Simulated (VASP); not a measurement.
Ga2TeS5:

```
Ga Te S
1.0
     0.00000    4.78866    4.78866
     4.78866    0.00000    4.78866
     4.78866    4.78866    0.00000
Ga Te S
2 1 5
Direct
  0.00000 0.00000 0.00000
  0.75000 0.75000 0.75000
  0.25000 0.25000 0.25000
  0.50000 0.50000 0.50000
  0.62972 0.62972 0.62972
  0.62972 0.62972 0.11084
  0.62972 0.11084 0.62972
  0.11084 0.62972 0.62972
```

The cell was generated, and may not be a known phase.

* Program: VASP 6.6.1
* Task: relaxation of cell and atoms
* Functional: PBE
* Potentials or basis: VASP PAW PBE potentials, release 64 (Ga_d, Te, S)
* Cutoff: 500 eV
* k mesh: 2 × 2 × 2
* Occupations: gaussian, width 0.15 eV
* Spin: no spin polarisation

At the start: pressure 10.3 GPa; volume 27.45 Å³/atom.

**Question.** Where does the relaxation end?

**Answer.** Over 6 steps the energy falls by 309.9 meV/atom and the volume is 33.80 Å³/atom (+23.1 %); space group F-43m (No. 216, to 0.1 Å) before and after.

Step by step:
```
step  energy change (eV)  largest force (eV/Å)  pressure (GPa)  volume (Å³)
   1              0.0000                4.9394           10.34       219.62
   2             -2.4326                0.2684           -0.49       280.89
   3             -2.4717                0.0109            0.49       265.23
   4             -2.4765                0.1101            0.16       269.73
   5             -2.4767                0.0892            0.24       268.66
   6             -2.4792                0.0266            0.03       270.42
```

Final structure:
```yaml
crystal:
  lattice:
    - [0.00000, 5.13258, 5.13258]
    - [5.13258, 0.00000, 5.13258]
    - [5.13258, 5.13258, 0.00000]
  atoms:
    - { symbol: Ga, position: [0.00000, 0.00000, 0.00000] }
    - { symbol: Ga, position: [0.75000, 0.75000, 0.75000] }
    - { symbol: Te, position: [0.25000, 0.25000, 0.25000] }
    - { symbol: S, position: [0.50000, 0.50000, 0.50000] }
    - { symbol: S, position: [0.61807, 0.61807, 0.61807] }
    - { symbol: S, position: [0.61807, 0.61807, 0.14580] }
    - { symbol: S, position: [0.61807, 0.14580, 0.61807] }
    - { symbol: S, position: [0.14580, 0.61807, 0.61807] }
```

Caveat: the k points lie up to 0.53 Å⁻¹ apart in the final cell; the volume moved by over 15 % at a fixed basis, so the end points are rough.

Cost: the PBE cell relaxation behind this (8 atoms in its input) took 5 min of wall time on one MPI rank of Intel Xeon (Emerald Rapids). Command: `mpirun -np 1 vasp_std > vasp.out`. The host was shared with other jobs, which can slow a run.
